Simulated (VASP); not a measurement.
Set up this calculation in VASP 6.6.1, as the native input.

```yaml
Task: single point
Functional: PBEsol
Potentials_or_basis: VASP PAW PBE potentials, release 64 (Mg)
Cutoff: 600 eV
k_mesh: 9 × 9 × 3
Occupations: fermi-dirac, width 0.1 eV
Spin: no spin polarisation
Dipole_correction: no
Further_INCAR_settings: ALGO = Normal; EDIFF = 1e-06; NBANDS = 12
```

The structure of Mg lies in POSCAR:

```
Mg
1.0
    3.1813253676      0.0000000000      0.0000000000
   -1.5906626838      2.7551085860      0.0000000000
    0.0000000000      0.0000000000     10.3081000543
Mg
4
Direct
    0.0000000000      0.0000000000      0.0000000000
    0.3333333333      0.6666666667      0.2500000000
    0.0000000000      0.0000000000      0.5000000000
    0.6666666667      0.3333333333      0.7500000000
```

One way to write it, as run:

INCAR

```
  PREC = Accurate
  ENCUT = 600
  EDIFF = 1E-6
  ISMEAR = -1
  SIGMA = 0.1
  LREAL = False
  LASPH = True
  NELM = 120
  ALGO = Normal
  ISIF = 2
  LWAVE = False
  LCHARG = False
  GGA = PS
  NBANDS = 12
  GGA_COMPAT = False
```

KPOINTS

```
Automatic mesh
0
Gamma
  9 9 3
```

Potentials or basis: VASP PAW PBE potentials, release 64 (Mg).

The run is started by

```sh
$ cat potpaw_PBE.64/Mg/POTCAR > POTCAR
$ mpirun -np 1 vasp_std > vasp.out
```

It gave:

| Item | Value |
| --- | --- |
| Pressure | 0.0 GPa |
| Band gap on the k mesh | zero (bands 4 and 5 overlap by 2.19 eV) |

Caveat: the PAW data sets were made with another functional, which shifts forces and pressure a little.

Wall time 35 s on 1 thread of Intel Xeon 8481C (shared host), peak memory 0.23 GiB.
